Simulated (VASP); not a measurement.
# Sb2Te2O3 (P4mm) in VASP: single point with PBE

Aim: the single point of Sb2Te2O3 with PBE.

Everything below comes from runs of VASP 6.6.1. Logs are shortened: lines on timing, memory, paths and dates and some standing lists are left out, and cuts for length are marked.

## Step 1: The cell of the first run

Symmetry: P4mm, No. 99, tetragonal system. Conventional cell: a = 4.477 Å, b = 4.477 Å, c = 7.440 Å, α = 90.00°, β = 90.00°, γ = 90.00°. Sb (site symmetry 4mm) has 6 Te at 3.19 to 3.88 Å and 8 O at 3.97 to 4.05 Å and 4 Sb at 4.28 Å within 4.3 Å. Sb (site symmetry 4mm) has 5 O at 2.04 to 2.28 Å within 2.7 Å. Te (site symmetry 4mm) has 1 O at 2.09 Å within 2.8 Å. Within 3.1 Å of Te (site symmetry 4mm) lie 4 O at 2.32 Å. Within 2.8 Å of O (site symmetry 4mm) lie 1 Sb at 2.04 Å and 1 Te at 2.09 Å and 4 O at 2.77 Å. O (site symmetry 2mm) has 2 Sb at 2.28 Å and 2 Te at 2.32 Å and 2 O at 2.77 Å within 3.0 Å.

The cell was generated, and may not be a known phase.

## Step 2: Single point, PBE

The input, INCAR:

```
PREC = Accurate
ENCUT = 600
EDIFF = 1E-6
ISMEAR = 0
SIGMA = 0.15
LREAL = F
LASPH = T
NELM = 120
ALGO = Normal
ISIF = 2
LWAVE = F
LCHARG = T
GGA = PE
LELF = T
LVHAR = T
NBANDS = 29
GGA_COMPAT = F
```

The input, KPOINTS:

```
Automatic mesh
0
Gamma
  3 3 2
```

The input, POSCAR:

```
Sb2Te2O3
1.0
    4.4766486869      0.0000000000      0.0000000000
    0.0000000000      4.4766486869      0.0000000000
    0.0000000000      0.0000000000      7.4404540966
Sb Te O
2 2 3
Direct
    0.5000000000      0.5000000000      0.2594659665
    0.0000000000      0.0000000000      0.6456847448
    0.0000000000      0.0000000000      0.2014560302
    0.5000000000      0.5000000000      0.7809403635
    0.0000000000      0.0000000000      0.9201910800
    0.5000000000      0.0000000000      0.7007422825
    0.0000000000      0.5000000000      0.7007422825
```

Potentials or basis: VASP PAW PBE potentials, release 64 (Sb, Te, O).

On the command line:

```sh
> cat potpaw_PBE.64/Sb/POTCAR potpaw_PBE.64/Te/POTCAR potpaw_PBE.64/O/POTCAR > POTCAR
> mpirun -np 1 vasp_std > vasp.out
```

OUTCAR:

```text
PREC = Accurate
   ENCUT = 600
   EDIFF = 1E-6
   ISMEAR = 0
   LREAL = F
   LASPH = T
   NELM = 120
   ISIF = 2
   GGA = PE

 ion  position               nearest neighbor table
   1  0.500  0.500  0.259-   3 3.19   3 3.19   3 3.19   3 3.19   4 3.56
   2  0.000  0.000  0.646-   5 2.04   6 2.28   7 2.28   7 2.28   6 2.28   3 3.31   4 3.32   4 3.32
                             4 3.32   4 3.32
   3  0.000  0.000  0.201-   5 2.09   1 3.19   1 3.19   1 3.19   1 3.19   2 3.31
   4  0.500  0.500  0.781-   6 2.32   7 2.32   6 2.32   7 2.32   2 3.32   2 3.32   2 3.32   2 3.32
                             1 3.56
   5  0.000  0.000  0.920-   2 2.04   3 2.09
   6  0.500  0.000  0.701-   2 2.28   2 2.28   4 2.32   4 2.32
   7  0.000  0.500  0.701-   2 2.28   2 2.28   4 2.32   4 2.32

  LATTYP: Found a simple tetragonal cell.
 ALAT       =     4.4766486869
 C/A-ratio  =     1.6620589680

  Lattice vectors:

 A1 = (   4.4766486869,   0.0000000000,   0.0000000000)
 A2 = (   0.0000000000,   4.4766486869,   0.0000000000)
 A3 = (   0.0000000000,   0.0000000000,   7.4404540966)

Analysis of symmetry for initial positions (statically):
=====================================================================
 Subroutine PRICEL returns:
 Original cell was already a primitive cell.

 Routine SETGRP: Setting up the symmetry group for a
 simple tetragonal supercell.

 Subroutine GETGRP returns: Found  8 space group operations
 (whereof  8 operations were pure point group operations)
 out of a pool of 16 trial point group operations.

The static configuration has the point symmetry C_4v.

Analysis of symmetry for dynamics (positions and initial velocities):
=====================================================================
 Subroutine PRICEL returns:
 Original cell was already a primitive cell.

 Routine SETGRP: Setting up the symmetry group for a
 simple tetragonal supercell.

 Subroutine GETGRP returns: Found  8 space group operations
 (whereof  8 operations were pure point group operations)
 out of a pool of 16 trial point group operations.

The dynamic configuration has the point symmetry C_4v.

 Subroutine INISYM returns: Found  8 space group operations
 (whereof  8 operations are pure point group operations),
 and found     1 'primitive' translations

----------------------------------------------------------------------------------------

                                     Primitive cell

  volume of cell :     149.1096

  direct lattice vectors                    reciprocal lattice vectors
     4.476648687  0.000000000  0.000000000     0.223381389  0.000000000  0.000000000
     0.000000000  4.476648687  0.000000000     0.000000000  0.223381389  0.000000000
     0.000000000  0.000000000  7.440454097     0.000000000  0.000000000  0.134400399

  length of vectors
     4.476648687  4.476648687  7.440454097     0.223381389  0.223381389  0.134400399

  position of ions in fractional coordinates (direct lattice)
     0.500000000  0.500000000  0.259465967
     0.000000000  0.000000000  0.645684745
     0.000000000  0.000000000  0.201456030
     0.500000000  0.500000000  0.780940364
     0.000000000  0.000000000  0.920191080
     0.500000000  0.000000000  0.700742283
     0.000000000  0.500000000  0.700742283

  ion indices of the primitive-cell ions
   primitive index   ion index
                 1           1
                 2           2
                 3           3
                 4           4
                 5           5
                 6           6
                 7           7

----------------------------------------------------------------------------------------

 KPOINTS: Automatic mesh

Automatic generation of k-mesh.
 Grid dimensions read from file:
 generate k-points for:    3    3    2

 Generating k-lattice:

  Cartesian coordinates                     Fractional coordinates (reciprocal lattice)
     0.074460463  0.000000000  0.000000000     0.333333333  0.000000000  0.000000000
     0.000000000  0.074460463  0.000000000     0.000000000  0.333333333  0.000000000
     0.000000000  0.000000000  0.067200200     0.000000000  0.000000000  0.500000000

  Length of vectors
     0.074460463  0.074460463  0.067200200

  Shift w.r.t. Gamma in fractional coordinates (k-lattice)
     0.000000000  0.000000000  0.000000000

 Subroutine IBZKPT returns following result:
 ===========================================

 Found      6 irreducible k-points:

 Following reciprocal coordinates:
            Coordinates               Weight
  0.000000  0.000000  0.000000      1.000000
  0.333333  0.000000  0.000000      4.000000
  0.333333  0.333333  0.000000      4.000000
  0.000000  0.000000  0.500000      1.000000
  0.333333  0.000000  0.500000      4.000000
  0.333333  0.333333  0.500000      4.000000
   k-points           NKPTS =      6   k-points in BZ     NKDIM =      6   number of bands    NBANDS=     29
   number of dos      NEDOS =    301   number of ions     NIONS =      7
   total plane-waves  NPLWV =  77760
   dimension x,y,z NGX =    36 NGY =   36 NGZ =   60
   dimension x,y,z NGXF=    72 NGYF=   72 NGZF=  120
   ions per type =               2   2   3
   NGX,Y,Z   is equivalent  to a cutoff of  13.37, 13.37, 13.41 a.u.
   NGXF,Y,Z  is equivalent  to a cutoff of  26.74, 26.74, 26.81 a.u.
 SYSTEM =  unknown system
   PREC   = accura    normal or accurate (medium, high low for compatibility)
   ISTART =      0    job   : 0-new  1-cont  2-samecut
   ICHARG =      2    charge: 1-file 2-atom 10-const
   ISPIN  =      1    spin polarized calculation?
   LNONCOLLINEAR =      F non collinear calculations
   LSORBIT =      F    spin-orbit coupling
   LASPH  =      T    aspherical Exc in radial PAW
   ENCUT  =  600.0 eV  44.10 Ry    6.64 a.u.   8.94  8.94 14.86*2*pi/ulx,y,z
   NELM   =    120;   NELMIN=  2; NELMDL= -5     # of ELM steps
   EDIFF  = 0.1E-05   stopping-criterion for ELM
   LREAL  =      F    real-space projection
   EDIFFG = 0.1E-04   stopping-criterion for IOM
   NSW    =      0    number of steps for IOM
   IBRION =     -1    ionic relax: 0-MD 1-quasi-New 2-CG
   NFREE  =      0    steps in history (QN), initial steepest desc. (CG)
   ISIF   =      2    stress and relaxation
   ISYM   =      2    0-nonsym 1-usesym 2-fastsym
   POTIM  = 0.5000    time-step for ionic-motion
   TEBEG  =    0.0;   TEEND  =   0.0 temperature during run
   PSTRESS=    0.0 pullay stress
   NELECT =      40.0000    total number of electrons
   NUPDOWN=      -1.0000    fix difference up-down
   EMIN   =  10.00;   EMAX   =-10.00  energy-range for DOS
   EFERMI =   0.00;   METHOD = LEGACY
   ISMEAR =     0;   SIGMA  =   0.15  broadening in eV -4-tet -1-fermi 0-gaus
   EFERMI_NEDOS =   21; number of points for ismear=-14 and -15
   IALGO  =     38    algorithm
   IMIX   =      4    mixing-type and parameters
     AMIX     =   0.40;   BMIX     =  1.00
     AMIX_MAG =   1.60;   BMIX_MAG =  1.00
  volume/ion in A,a.u.               =      21.30       143.75
  Fermi-wavevector in a.u.,A,eV,Ry     =   1.055828  1.995225 15.167392  1.114772
  Thomas-Fermi vector in A             =   2.191040
   LORBIT       =      0    0 simple, 1 ext, 2 COOP (PROOUT), +10 PAW based schemes
   GGA     = PE    functional components
   LHFCALC =     F    Hartree Fock is set to
   AEXX    =    0.0000 exact exchange contribution
   IVDW    =     0    specifies the selected vdW correction
   LEPSILON=     F    determine dielectric tensor
   LRPA    =     F    only Hartree local field effects (RPA)
 non-spin polarized calculation
 Gauss-broadening in eV      SIGMA  =   0.15
  energy-cutoff  :      600.00
  volume of cell :      149.11
 maximum number of plane-waves:      4990
 NGX is ok and might be reduce to    36

 number of electron      39.9999991 magnetization

 Free energy of the ion-electron system (eV)
  ---------------------------------------------------
  ext. energy  EPLUGINS =         0.00000000
  ---------------------------------------------------
  free energy    TOTEN  =       -32.21344773 eV

  energy without entropy =      -32.20120200  energy(sigma->0) =      -32.20732487

 E-fermi :   6.3709     XC(G=0):  -9.6201

 val. band max:        6.2051246379   @ k =   0.3333   0.3333   0.0000
 cond. band min:       6.5817179098   @ k =   0.3333   0.0000   0.0000
 fundamental gap:      0.3765932719
 Fermi energy:         6.3709499864

 k-point     1 :       0.0000    0.0000    0.0000
  band No.  band energies     occupation
      1     -13.8326      2.00000
      2     -12.2794      2.00000
      3     -11.6786      2.00000
      4      -6.1296      2.00000
      5      -4.1622      2.00000
      6      -2.3770      2.00000
[... 21 lines left out ...]
     28      10.7898      0.00000
     29      11.3259      0.00000

 k-point     2 :       0.3333    0.0000    0.0000
  band No.  band energies     occupation
      1     -13.4508      2.00000
      2     -12.6439      2.00000
      3     -11.7075      2.00000
      4      -5.6985      2.00000
      5      -5.1047      2.00000
      6      -3.2694      2.00000
[... 21 lines left out ...]
     28      11.6985      0.00000
     29      11.8751      0.00000

 k-point     3 :       0.3333    0.3333    0.0000
  band No.  band energies     occupation
      1     -13.1623      2.00000
      2     -12.7132      2.00000
      3     -11.8347      2.00000
      4      -6.0048      2.00000
      5      -5.4123      2.00000
      6      -4.0668      2.00000
[... 21 lines left out ...]
     28      12.1118      0.00000
     29      12.5562      0.00000

 k-point     4 :       0.0000    0.0000    0.5000
  band No.  band energies     occupation
      1     -13.8300      2.00000
      2     -12.2793      2.00000
      3     -11.6855      2.00000
      4      -6.1755      2.00000
      5      -4.1235      2.00000
      6      -2.0357      2.00000
[... 21 lines left out ...]
     28      10.7616      0.00000
     29      10.7616      0.00000

 k-point     5 :       0.3333    0.0000    0.5000
  band No.  band energies     occupation
      1     -13.4487      2.00000
      2     -12.6434      2.00000
      3     -11.7120      2.00000
      4      -5.8165      2.00000
      5      -5.0779      2.00000
      6      -3.0618      2.00000
[... 21 lines left out ...]
     28      10.8391      0.00000
     29      11.9427      0.00000

 k-point     6 :       0.3333    0.3333    0.5000
  band No.  band energies     occupation
      1     -13.1609      2.00000
      2     -12.7131      2.00000
      3     -11.8353      2.00000
      4      -6.0040      2.00000
      5      -5.6582      2.00000
      6      -3.4933      2.00000
[... 21 lines left out ...]
     28      11.0472      0.00000
     29      11.7025      0.00000

------------------------ aborting loop because EDIFF is reached ----------------------------------------

  FORCE on cell =-STRESS in cart. coord.  units (eV):
  Direction    XX          YY          ZZ          XY          YZ          ZX
  --------------------------------------------------------------------------------------
  -------------------------------------------------------------------------------------
  Total       -0.6046472     -0.6046472     -0.2572454      0.0000000      0.0000000     -0.0000000
  in kB       -6.4969151     -6.4969151     -2.7640939      0.0000000      0.0000000     -0.0000000
  external PRESSURE =      -5.2526413 kB  Pullay stress =       0.0000000 kB

 VOLUME and BASIS-vectors are now :
 -----------------------------------------------------------------------------
  energy-cutoff  :      600.00
  volume of cell :      149.11
      direct lattice vectors                 reciprocal lattice vectors
     4.476648687  0.000000000  0.000000000     0.223381389  0.000000000  0.000000000
     0.000000000  4.476648687  0.000000000     0.000000000  0.223381389  0.000000000
     0.000000000  0.000000000  7.440454097     0.000000000  0.000000000  0.134400399

 POSITION                                       TOTAL-FORCE (eV/Angst)
 -----------------------------------------------------------------------------------
      2.23832      2.23832      1.93054        -0.000000     -0.000000     -0.028715
      0.00000      0.00000      4.80419        -0.000000     -0.000000      0.105093
      0.00000      0.00000      1.49892        -0.000000     -0.000000     -0.039731
      2.23832      2.23832      5.81055         0.000000     -0.000000     -0.017130
      0.00000      0.00000      6.84664        -0.000000     -0.000000      0.005112
      2.23832      0.00000      5.21384        -0.000000     -0.000000     -0.012314
      0.00000      2.23832      5.21384        -0.000000      0.000000     -0.012314
 -----------------------------------------------------------------------------------
    total drift:                                0.000000      0.000000     -0.000052

  FREE ENERGIE OF THE ION-ELECTRON SYSTEM (eV)
  ---------------------------------------------------
  free  energy   TOTEN  =       -32.2134477349 eV

  energy  without entropy=      -32.2012019987  energy(sigma->0) =      -32.20732487
```

Run time: 53 s. Hardware: 1 thread of Intel Xeon 8481C, shared host; peak memory 0.27 GiB.

What came out:

```
Free energy            : -32.2134 eV
Pressure               : -0.5 GPa
Largest force          : 0.105 eV/Å
Band gap on the k mesh : 0.38 eV (least direct gap 0.80 eV)
```

Forces on the atoms (eV/Å):
```
Sb   0.000  0.000 -0.029
Sb   0.000  0.000  0.105
Te   0.000  0.000 -0.040
Te   0.000  0.000 -0.017
O    0.000  0.000  0.005
O    0.000  0.000 -0.012
O    0.000  0.000 -0.012
```

Caveat: the k points lie up to 0.47 Å⁻¹ apart; semilocal functionals underestimate gaps, and a narrow one can read as zero; spin-orbit coupling is left out, which moves the levels of the heavy elements. A k mesh can miss the band edges.
